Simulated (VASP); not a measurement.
# MgCd2S3 (P3m1) in VASP: single point with PBE

Aim: the single point of MgCd2S3 with PBE.

All numbers are computed with VASP 6.6.1; they aren't measurements. Logs are shortened: lines on timing, memory, paths and dates and some standing lists are left out, and cuts for length are marked.

**1. The cell of the first run**

It takes space group P3m1 (No. 156, trigonal). The conventional cell has a = 4.160 Å, b = 4.160 Å, c = 10.077 Å, α = 90.00°, β = 90.00°, γ = 120.00°. Within 3.2 Å of Mg (site symmetry 3m) lie 4 S at 2.46 to 2.50 Å. Cd (site symmetry 3m) has 4 S at 2.56 to 2.57 Å within 3.4 Å. Within 3.4 Å of Cd (site symmetry 3m) lie 4 S at 2.56 to 2.57 Å. S (site symmetry 3m) has 1 Mg at 2.46 Å and 3 Cd at 2.56 Å within 3.2 Å. S (site symmetry 3m) has 3 Mg at 2.50 Å and 1 Cd at 2.57 Å within 3.3 Å. S (site symmetry 3m) has 4 Cd at 2.56 to 2.57 Å within 3.4 Å.

**2. Single point, PBE**

File INCAR:

```
SYSTEM = MgCd2S3
ALGO     = Normal         ! electronic algorithm
EDIFF    = 1E-6           ! SCF threshold, eV
ENCUT    = 600            ! plane-wave cutoff, eV
GGA      = PE             ! functional
GGA_COMPAT= .FALSE.      
ISIF     = 2              ! what is computed and relaxed
ISMEAR   = 0              ! smearing method
LASPH    = .TRUE.         ! aspherical terms in the spheres
LCHARG   = .FALSE.        ! write CHGCAR
LREAL    = .FALSE.        ! projectors in reciprocal space
LWAVE    = .FALSE.        ! write WAVECAR
NBANDS   = 31             ! bands
NELM     = 120            ! most SCF steps
PREC     = Accurate       ! precision mode
SIGMA    = 0.15           ! smearing width, eV
```

File KPOINTS:

```
k-points
0
G
  3 3 2
  0 0 0
```

File POSCAR:

```
MgCd2S3
1.0
    4.1596713119      0.0000000000      0.0000000000
   -2.0798356559      3.6023810275      0.0000000000
    0.0000000000      0.0000000000     10.0774477331
Mg Cd S
1 2 3
Direct
    0.0000000000      0.0000000000     -0.0036248748
    0.3333333333      0.6666666667      0.3290324076
    0.6666666667      0.3333333333      0.6728390269
    0.0000000000      0.0000000000      0.2404359388
    0.6666666667      0.3333333333      0.9277393657
    0.3333333333      0.6666666667      0.5835781358
```

Potentials or basis: VASP PAW PBE potentials, release 64 (Mg, Cd, S).

Launch:

```sh
$ cat potpaw_PBE.64/Mg/POTCAR potpaw_PBE.64/Cd/POTCAR potpaw_PBE.64/S/POTCAR > POTCAR
$ mpirun -np 1 vasp_std > vasp.out
```

OUTCAR:

```text
SYSTEM = MgCd2S3
   EDIFF = 1E-6
   ENCUT = 600
   GGA = PE
   ISIF = 2
   ISMEAR = 0
   LASPH = .TRUE.
   LREAL = .FALSE.
   NELM = 120
   PREC = Accurate

 ion  position               nearest neighbor table
   1  0.000  0.000  0.996-   4 2.46   5 2.50   5 2.50   5 2.50
   2  0.333  0.667  0.329-   4 2.56   4 2.56   4 2.56   6 2.57
   3  0.667  0.333  0.673-   6 2.56   6 2.56   6 2.56   5 2.57
   4  0.000  0.000  0.240-   1 2.46   2 2.56   2 2.56   2 2.56
   5  0.667  0.333  0.928-   1 2.50   1 2.50   1 2.50   3 2.57
   6  0.333  0.667  0.584-   3 2.56   3 2.56   3 2.56   2 2.57

  LATTYP: Found a hexagonal cell.
 ALAT       =     4.1596713119
 C/A-ratio  =     2.4226548151

  Lattice vectors:

 A1 = (   4.1596713119,   0.0000000000,   0.0000000000)
 A2 = (  -2.0798356559,   3.6023810275,   0.0000000000)
 A3 = (   0.0000000000,   0.0000000000,  10.0774477331)

Analysis of symmetry for initial positions (statically):
=====================================================================
 Subroutine PRICEL returns:
 Original cell was already a primitive cell.

 Routine SETGRP: Setting up the symmetry group for a
 hexagonal supercell.

 Subroutine GETGRP returns: Found  6 space group operations
 (whereof  6 operations were pure point group operations)
 out of a pool of 24 trial point group operations.

The static configuration has the point symmetry C_3v.

Analysis of symmetry for dynamics (positions and initial velocities):
=====================================================================
 Subroutine PRICEL returns:
 Original cell was already a primitive cell.

 Routine SETGRP: Setting up the symmetry group for a
 hexagonal supercell.

 Subroutine GETGRP returns: Found  6 space group operations
 (whereof  6 operations were pure point group operations)
 out of a pool of 24 trial point group operations.

The dynamic configuration has the point symmetry C_3v.

 Subroutine INISYM returns: Found  6 space group operations
 (whereof  6 operations are pure point group operations),
 and found     1 'primitive' translations

----------------------------------------------------------------------------------------

                                     Primitive cell

  volume of cell :     151.0077

  direct lattice vectors                    reciprocal lattice vectors
     4.159671312  0.000000000  0.000000000     0.240403610  0.138797089  0.000000000
    -2.079835656  3.602381027  0.000000000     0.000000000  0.277594178  0.000000000
     0.000000000  0.000000000 10.077447733     0.000000000  0.000000000  0.099231475

  length of vectors
     4.159671312  4.159671312 10.077447733     0.277594178  0.277594178  0.099231475

  position of ions in fractional coordinates (direct lattice)
     0.000000000  0.000000000  0.996375125
     0.333333333  0.666666667  0.329032408
     0.666666667  0.333333333  0.672839027
     0.000000000  0.000000000  0.240435939
     0.666666667  0.333333333  0.927739366
     0.333333333  0.666666667  0.583578136

  ion indices of the primitive-cell ions
   primitive index   ion index
                 1           1
                 2           2
                 3           3
                 4           4
                 5           5
                 6           6

----------------------------------------------------------------------------------------

 KPOINTS: k-points

Automatic generation of k-mesh.
 Grid dimensions read from file:
 generate k-points for:    3    3    2

 Generating k-lattice:

  Cartesian coordinates                     Fractional coordinates (reciprocal lattice)
     0.080134537  0.046265696  0.000000000     0.333333333  0.000000000  0.000000000
     0.000000000  0.092531393  0.000000000     0.000000000  0.333333333  0.000000000
     0.000000000  0.000000000  0.049615737     0.000000000  0.000000000  0.500000000

  Length of vectors
     0.092531393  0.092531393  0.049615737

  Shift w.r.t. Gamma in fractional coordinates (k-lattice)
     0.000000000  0.000000000  0.000000000

 Subroutine IBZKPT returns following result:
 ===========================================

 Found      6 irreducible k-points:

 Following reciprocal coordinates:
            Coordinates               Weight
  0.000000  0.000000  0.000000      1.000000
  0.333333 -0.000000  0.000000      6.000000
  0.333333  0.333333  0.000000      2.000000
  0.000000  0.000000  0.500000      1.000000
  0.333333 -0.000000  0.500000      6.000000
  0.333333  0.333333  0.500000      2.000000
   k-points           NKPTS =      6   k-points in BZ     NKDIM =      6   number of bands    NBANDS=     31
   number of dos      NEDOS =    301   number of ions     NIONS =      6
   total plane-waves  NPLWV = 108864
   dimension x,y,z NGX =    36 NGY =   36 NGZ =   84
   dimension x,y,z NGXF=    72 NGYF=   72 NGZF=  168
   ions per type =               1   2   3
   NGX,Y,Z   is equivalent  to a cutoff of  14.39, 14.39, 13.86 a.u.
   NGXF,Y,Z  is equivalent  to a cutoff of  28.78, 28.78, 27.71 a.u.
 SYSTEM =  MgCd2S3
   PREC   = accura    normal or accurate (medium, high low for compatibility)
   ISTART =      0    job   : 0-new  1-cont  2-samecut
   ICHARG =      2    charge: 1-file 2-atom 10-const
   ISPIN  =      1    spin polarized calculation?
   LNONCOLLINEAR =      F non collinear calculations
   LSORBIT =      F    spin-orbit coupling
   LASPH  =      T    aspherical Exc in radial PAW
   ENCUT  =  600.0 eV  44.10 Ry    6.64 a.u.   8.31  8.31 20.13*2*pi/ulx,y,z
   NELM   =    120;   NELMIN=  2; NELMDL= -5     # of ELM steps
   EDIFF  = 0.1E-05   stopping-criterion for ELM
   LREAL  =      F    real-space projection
   EDIFFG = 0.1E-04   stopping-criterion for IOM
   NSW    =      0    number of steps for IOM
   IBRION =     -1    ionic relax: 0-MD 1-quasi-New 2-CG
   NFREE  =      0    steps in history (QN), initial steepest desc. (CG)
   ISIF   =      2    stress and relaxation
   ISYM   =      2    0-nonsym 1-usesym 2-fastsym
   POTIM  = 0.5000    time-step for ionic-motion
   TEBEG  =    0.0;   TEEND  =   0.0 temperature during run
   PSTRESS=    0.0 pullay stress
   NELECT =      44.0000    total number of electrons
   NUPDOWN=      -1.0000    fix difference up-down
   EMIN   =  10.00;   EMAX   =-10.00  energy-range for DOS
   EFERMI =   0.00;   METHOD = LEGACY
   ISMEAR =     0;   SIGMA  =   0.15  broadening in eV -4-tet -1-fermi 0-gaus
   EFERMI_NEDOS =   21; number of points for ismear=-14 and -15
   IALGO  =     38    algorithm
   IMIX   =      4    mixing-type and parameters
     AMIX     =   0.40;   BMIX     =  1.00
     AMIX_MAG =   1.60;   BMIX_MAG =  1.00
  volume/ion in A,a.u.               =      25.17       169.84
  Fermi-wavevector in a.u.,A,eV,Ry     =   1.085324  2.050965 16.026679  1.177928
  Thomas-Fermi vector in A             =   2.221435
   LORBIT       =      0    0 simple, 1 ext, 2 COOP (PROOUT), +10 PAW based schemes
   GGA     = PE    functional components
   LHFCALC =     F    Hartree Fock is set to
   AEXX    =    0.0000 exact exchange contribution
   IVDW    =     0    specifies the selected vdW correction
   LEPSILON=     F    determine dielectric tensor
   LRPA    =     F    only Hartree local field effects (RPA)
 non-spin polarized calculation
 Gauss-broadening in eV      SIGMA  =   0.15
  energy-cutoff  :      600.00
  volume of cell :      151.01
 maximum number of plane-waves:      5068
 NGX is ok and might be reduce to    36

 number of electron      44.0000000 magnetization

 Free energy of the ion-electron system (eV)
  ---------------------------------------------------
  ext. energy  EPLUGINS =         0.00000000
  ---------------------------------------------------
  free energy    TOTEN  =       -20.55739003 eV

  energy without entropy =      -20.55739003  energy(sigma->0) =      -20.55739003

 E-fermi :   1.8048     XC(G=0):  -8.7104

 val. band max:        1.0978745009   @ k =   0.0000   0.0000   0.0000
 cond. band min:       2.5874691829   @ k =   0.0000   0.0000   0.0000
 fundamental gap:      1.4895946820
 Fermi energy:         1.8047717965

 k-point     1 :       0.0000    0.0000    0.0000
  band No.  band energies     occupation
      1     -10.8575      2.00000
      2     -10.5828      2.00000
      3     -10.3963      2.00000
      4      -6.3935      2.00000
      5      -6.3935      2.00000
      6      -6.3055      2.00000
[... 23 lines left out ...]
     30       8.0322      0.00000
     31       8.0322      0.00000

 k-point     2 :       0.3333   -0.0000    0.0000
  band No.  band energies     occupation
      1     -10.5650      2.00000
      2     -10.3988      2.00000
      3     -10.2279      2.00000
      4      -6.2924      2.00000
      5      -6.2832      2.00000
      6      -6.1837      2.00000
[... 23 lines left out ...]
     30       8.4944      0.00000
     31       8.5945      0.00000

 k-point     3 :       0.3333    0.3333    0.0000
  band No.  band energies     occupation
      1     -10.4246      2.00000
      2     -10.2782      2.00000
      3     -10.1609      2.00000
      4      -6.2790      2.00000
      5      -6.2040      2.00000
      6      -6.2003      2.00000
[... 23 lines left out ...]
     30       9.2676      0.00000
     31       9.3589      0.00000

 k-point     4 :       0.0000    0.0000    0.5000
  band No.  band energies     occupation
      1     -10.7690      2.00000
      2     -10.7265      2.00000
      3     -10.3418      2.00000
      4      -6.3937      2.00000
      5      -6.3937      2.00000
      6      -6.3287      2.00000
[... 23 lines left out ...]
     30       8.1021      0.00000
     31       8.1036      0.00000

 k-point     5 :       0.3333   -0.0000    0.5000
  band No.  band energies     occupation
      1     -10.5418      2.00000
      2     -10.4372      2.00000
      3     -10.2131      2.00000
      4      -6.2919      2.00000
      5      -6.2860      2.00000
      6      -6.1964      2.00000
[... 23 lines left out ...]
     30       8.4271      0.00000
     31       8.9057      0.00000

 k-point     6 :       0.3333    0.3333    0.5000
  band No.  band energies     occupation
      1     -10.4246      2.00000
      2     -10.2782      2.00000
      3     -10.1609      2.00000
      4      -6.2782      2.00000
      5      -6.2012      2.00000
      6      -6.1975      2.00000
[... 23 lines left out ...]
     30       8.4078      0.00000
     31       8.5188      0.00000

------------------------ aborting loop because EDIFF is reached ----------------------------------------

  FORCE on cell =-STRESS in cart. coord.  units (eV):
  Direction    XX          YY          ZZ          XY          YZ          ZX
  --------------------------------------------------------------------------------------
  -------------------------------------------------------------------------------------
  Total        0.1276034      0.1276034     -0.0498690      0.0000000      0.0000000     -0.0000000
  in kB        1.3538599      1.3538599     -0.5291055      0.0000000      0.0000000     -0.0000000
  external PRESSURE =       0.7262048 kB  Pullay stress =       0.0000000 kB

 VOLUME and BASIS-vectors are now :
 -----------------------------------------------------------------------------
  energy-cutoff  :      600.00
  volume of cell :      151.01
      direct lattice vectors                 reciprocal lattice vectors
     4.159671312  0.000000000  0.000000000     0.240403610  0.138797089  0.000000000
    -2.079835656  3.602381027  0.000000000     0.000000000  0.277594178  0.000000000
     0.000000000  0.000000000 10.077447733     0.000000000  0.000000000  0.099231475

 POSITION                                       TOTAL-FORCE (eV/Angst)
 -----------------------------------------------------------------------------------
      0.00000      0.00000     10.04092         0.000000      0.000000      0.069469
     -0.00000      2.40159      3.31581         0.000000     -0.000000      0.019934
      2.07984      1.20079      6.78050        -0.000000     -0.000000     -0.015693
      0.00000      0.00000      2.42298        -0.000000      0.000000     -0.017839
      2.07984      1.20079      9.34924         0.000000     -0.000000     -0.044123
     -0.00000      2.40159      5.88098        -0.000000     -0.000000     -0.011748
 -----------------------------------------------------------------------------------
    total drift:                               -0.000000     -0.000000      0.000994

  FREE ENERGIE OF THE ION-ELECTRON SYSTEM (eV)
  ---------------------------------------------------
  free  energy   TOTEN  =       -20.5573900285 eV

  energy  without entropy=      -20.5573900285  energy(sigma->0) =      -20.55739003
```

Wall time 42 s (1 thread of Intel Xeon (Emerald Rapids), shared host); peak memory 0.33 GiB.

What came out:

```yaml
Free_energy: -20.5574 eV
Pressure: 0.1 GPa
Largest_force: 0.069 eV/Å
Band_gap_on_the_k_mesh: 1.49 eV
```

Forces on the atoms (eV/Å):
```
Mg   0.000  0.000  0.069
Cd   0.000  0.000  0.020
Cd   0.000  0.000 -0.016
S    0.000  0.000 -0.018
S    0.000  0.000 -0.044
S    0.000  0.000 -0.012
```

Stress tensor (GPa, compression positive):
```
 0.14  0.00  0.00
 0.00  0.14  0.00
 0.00  0.00 -0.05
```

Caveat: the k points lie up to 0.58 Å⁻¹ apart.
